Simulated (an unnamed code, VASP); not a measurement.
**MnS: VASP beside the unnamed code**

File INCAR:

```
PREC = Accurate ; ENCUT = 600
EDIFF = 1E-6 ; ISMEAR = 0
SIGMA = 0.1 ; LREAL = F
LASPH = T ; NELM = 150
ALGO = Normal ; ISIF = 3
LWAVE = F ; LCHARG = F
ISPIN = 2 ; MAGMOM = 4.04 0
LORBIT = 11 ; LMAXMIX = 4
GGA = PS ; IBRION = 2
NSW = 100 ; EDIFFG = -0.005
```

Contents of KPOINTS:

```
regular mesh
0
Gamma
  14 14 14
```

Contents of POSCAR:

```
MnS
1.0
    0.0000000000      2.4687616166      2.4687616166
    2.4687616166      0.0000000000      2.4687616166
    2.4687616166      2.4687616166      0.0000000000
Mn S
1 1
Direct
    0.0000000000      0.0000000000      0.0000000000
    0.5000000000      0.5000000000      0.5000000000
```

Input for the unnamed code:

```yaml
crystal:
  lattice:
    - [0.0, 2.4687616166, 2.4687616166]
    - [2.4687616166, 0.0, 2.4687616166]
    - [2.4687616166, 2.4687616166, 0.0]
  atoms:
    - { symbol: Mn, position: [0.0, 0.0, 0.0], spin: 4.04 }
    - { symbol: S, position: [0.5, 0.5, 0.5] }
basis:
  ecutwfc: 420
kpoints:
  mp_grid: { grid: [14, 14, 14] }
hamiltonian:
  xc: pbesol
scf:
  occupations: { method: gaussian, width: 0.1 }
output:
  forces: true
  stress: true
  eigenvalues: true
  populations: true
  write_density: true
  write_potential: true
  elf: true
  volumetric_format: npy
magnetization:
  spin_polarized: true
relax:
  adjacent_minimum: "off"
  f_tol: 0.005
  max_steps: 80
  cell: { stress_tol: 0.05 }
```

Alike in both runs: task relaxation of cell and atoms; functional PBEsol; k mesh 14 × 14 × 14; occupations gaussian, width 0.1 eV; collinear spin.

|  | VASP | unnamed code |
| --- | --- | --- |
| version | VASP 6.6.1 | unnamed code |
| potentials or method | VASP PAW PBE potentials, release 64 (Mn_pv, S) | scalar-relativistic, plane waves, PAW |
| plane-wave cutoff (eV) | 600 | 420 |
| valence electrons in the cell | 19 | 21 |

|  | VASP | unnamed code | unnamed code less VASP |
| --- | --- | --- | --- |
| gap on the k mesh at the Fermi level, each at its own relaxed structure (eV) | none | none | - |
| net moment per atom (μB) | 2.07 | 2.05 | -0.019 |
| size of the moment on the site where the two differ most (μB) | 3.82 | 3.67 | -0.145 |
| relaxed volume (Å³/atom) | 15.14 | 15.05 | -0.097 |
| relaxed length of the cell vector where the two differ most in proportion (Å) | 3.499 | 3.491 | -0.0075 |

VASP's potentials were made for PBE, not for PBEsol. Site moments also hang on the region over which each program counts them. A gap of «none» marks a metal or a gap that the smearing closes. VASP's potentials hold 19 valence electrons a cell and the unnamed code's 21, so a difference there can come from the potentials and not from the codes.

How long it took:

|  | VASP | unnamed code |
| --- | --- | --- |
| wall time | not given | 19 s |
| run on | 1 core | 1 thread |
| processor | Intel Xeon 6975P-C (Granite Rapids) | Intel Xeon at 2.7 GHz |
| launch command | `mpirun -np 1 vasp_std > vasp.out` | `dft run input.yaml --threads 1 --pin off --max-ram 2560MiB --backend cpu --events-out ev --progress --plain --runs-dir out` |

Each run was timed once on a shared host, so it is rough. The unnamed code's time covers its whole relaxation, of 2 steps. The unnamed code was a development build.
